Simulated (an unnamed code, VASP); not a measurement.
# SnSe in VASP and in the unnamed code

```
Sn Se
1.0
     4.28533    0.00000    0.00000
     0.00000    4.28533    0.00000
     0.00000    0.00000   10.99069
Sn Se
2 2
Direct
  0.50000 0.00000 0.37223
  0.00000 0.50000 0.62777
  0.50000 0.00000 0.61604
  0.00000 0.50000 0.38396
```

Alike in both runs: task single point; functional r2SCAN; k mesh 8 × 8 × 4; occupations gaussian, width 0.05 eV; no spin polarisation.

```csv
,VASP,unnamed code
version,VASP 6.6.1,unnamed code
potentials or method,"VASP PAW PBE potentials, release 64 (Sn_d, Se)","scalar-relativistic, plane waves, PAW"
plane-wave cutoff (eV),520,500
valence electrons in the cell,40,60
```

|  | VASP | unnamed code | unnamed code less VASP |
| --- | --- | --- | --- |
| gap on the k mesh at the Fermi level (eV) | 1.31 | 1.32 | +0.007 |
| least direct gap on the mesh (eV) | 1.31 | 1.32 | +0.007 |
| rms of the force components (eV/Å) | 0.009 | 0.010 | +0.0015 |

VASP's potentials were made for PBE, not for r2SCAN. Atom by atom the forces differ by 0.008 eV/Å (rms over components). VASP's potentials hold 40 valence electrons a cell and the unnamed code's 60, so a difference there can come from the potentials and not from the codes.

How long it took:

- unnamed code: 18 s of wall time on 1 thread of an Intel Xeon 6975P-C (Granite Rapids), started by `dft run input.yaml --threads 1 --pin off --max-ram 2560MiB --backend cpu --events-out ev --progress --plain --runs-dir out`.

Each time is that of a single run on a shared host, so it is rough. A run may also have computed things that aren't shown. The unnamed code was a development build. These times show the scale of the cost.
